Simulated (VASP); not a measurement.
A run of VASP 6.6.1 is set up as follows.

Contents of POSCAR:

```
InP
1.0
    0.0000000000      2.9305000000      2.9305000000
    2.9305000000      0.0000000000      2.9305000000
    2.9305000000      2.9305000000      0.0000000000
In P
1 1
Direct
    0.0000000000      0.0000000000      0.0000000000
    0.2500000000      0.2500000000      0.2500000000
```

File INCAR.step1:

```
SYSTEM = InP
  PREC = Accurate
  ENCUT = 400
  EDIFF = 1E-5
  ISMEAR = 0
  SIGMA = 0.01
  LREAL = .False.
  LASPH = .True.
  NELM = 120
  ALGO = Normal
  ISIF = 2
  LWAVE = .True.
  GGA = PE
  NBANDS = 16
  GGA_COMPAT = .False.
```

Contents of INCAR.step2:

```
SYSTEM = InP
  PREC = Accurate
  ENCUT = 400
  EDIFF = 1E-6
  ISMEAR = 0
  SIGMA = 0.01
  LREAL = .False.
  LASPH = .True.
  NELM = 120
  ALGO = Normal
  ISIF = 2
  LWAVE = .False.
  LCHARG = .True.
  GGA = B3
  LHFCALC = .True.
  AEXX = 0.2
  AGGAX = 0.72
  AGGAC = 0.81
  ALDAC = 0.19
  PRECFOCK = Normal
  LELF = .True.
  LVHAR = .True.
  ISTART = 1
  NBANDS = 16
  GGA_COMPAT = .False.
```

File KPOINTS:

```
Automatic mesh
0
Gamma
  4 4 4
  0 0 0
```

Potentials or basis: VASP PAW PBE potentials, release 64 (In_d, P).

Command:

```sh
$ cat potpaw_PBE.64/In_d/POTCAR potpaw_PBE.64/P/POTCAR > POTCAR
$ cp INCAR.step1 INCAR
$ mpirun -np 1 vasp_std > vasp.out
$ cp INCAR.step2 INCAR
$ mpirun -np 1 vasp_std > vasp.out
```

Question: What does it give for the band gap on the k mesh?

Answer: 1.85 eV.

Question: What does it give for the pressure?

Answer: 4.5 GPa.

Caveat: the k points lie up to 0.46 Å⁻¹ apart; the PAW data sets were made with another functional, which shifts forces and pressure a little; spin-orbit coupling is left out, which moves the levels of the heavy elements.

Timing: the B3LYP single point behind this (2 atoms in its input) needed 8.6 min of wall time on one MPI rank of Intel Xeon 8481C. The host was shared with other jobs.
